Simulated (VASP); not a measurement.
**Ca2Sc: relaxation of cell and atoms with PBE**

Ca2Sc:

```
Ca Sc
1.0
     5.90516    0.00000    0.00000
    -2.95258    5.11402    0.00000
     0.00000    0.00000    3.37079
Ca Sc
2 1
Direct
  0.33333 0.66667 0.50000
  0.66667 0.33333 0.50000
  0.00000 0.00000 0.00000
```

The cell was generated, and may not be a known phase.

```yaml
Program: VASP 6.6.1
Task: relaxation of cell and atoms
Functional: PBE
Potentials_or_basis: VASP PAW PBE potentials, release 64 (Ca_sv, Sc_sv)
Cutoff: 600 eV
k_mesh: 9 × 9 × 14
Occupations: gaussian, width 0.1 eV
Spin: no spin polarisation
Dipole_correction: no
Further_INCAR_settings: ALGO = Normal; EDIFF = 1e-06; IBRION = 2; EDIFFG = -0.01; NSW = 100; ISIF = 3
```

```
Relaxed volume                        : 34.39 Å³/atom
Relaxed cell                          : a = 5.895 Å, b = 5.895 Å, c = 3.428 Å, α = 90.00°, β = 90.00°, γ = 120.00°
Space group after relaxing (to 0.1 Å) : P6/mmm (No. 191)
Energy gained by relaxing             : 1.4 meV/atom
Ionic steps                           : 6
Pressure after relaxing               : 0.0 GPa
Band gap on the k mesh                : zero (an odd number of electrons rules out a gap without spin polarisation)
```

The path:
| step | energy change (eV) | largest force (eV/Å) | pressure (GPa) | volume (Å³) |
| --- | --- | --- | --- | --- |
| 1 | 0.0000 | 0.0000 | 0.33 | 101.79 |
| 2 | -0.0031 | 0.0000 | 0.08 | 102.83 |
| 3 | -0.0038 | 0.0000 | -0.12 | 103.77 |
| 4 | -0.0038 | 0.0000 | -0.09 | 103.63 |
| 5 | -0.0041 | 0.0000 | -0.04 | 103.38 |
| 6 | -0.0042 | 0.0000 | 0.01 | 103.17 |

Final structure:
```cif
data_structure
_symmetry_space_group_name_H-M 'P 1'
_symmetry_Int_Tables_number 1
_cell_length_a 5.8952
_cell_length_b 5.8952
_cell_length_c 3.4278
_cell_angle_alpha 90.000
_cell_angle_beta 90.000
_cell_angle_gamma 120.000
_cell_volume 103.17
loop_
_atom_site_label
_atom_site_type_symbol
_atom_site_fract_x
_atom_site_fract_y
_atom_site_fract_z
_atom_site_occupancy
Ca1 Ca 0.33333 0.66667 0.50000 1
Ca2 Ca 0.66667 0.33333 0.50000 1
Sc1 Sc 0.00000 0.00000 0.00000 1
```

Levels at points of the mesh, in eV from the Fermi level:
| k point | band 12 | band 13 | band 14 | band 15 | band 16 | band 17 | band 18 | band 19 |
| --- | --- | --- | --- | --- | --- | --- | --- | --- |
| (0.00, 0.00, 0.00) | -22.38 | -4.40 | -0.44 | -0.06 | -0.06 | 0.09 | 0.09 | 1.04 |
| (0.00, 0.00, 0.50) | -22.40 | -1.30 | -1.21 | -0.22 | -0.22 | -0.14 | -0.14 | 1.96 |

It took 8.3 min on 1 thread of Intel(R) Xeon(R) 6975P-C (Granite Rapids) (shared host), peak memory 0.42 GiB.
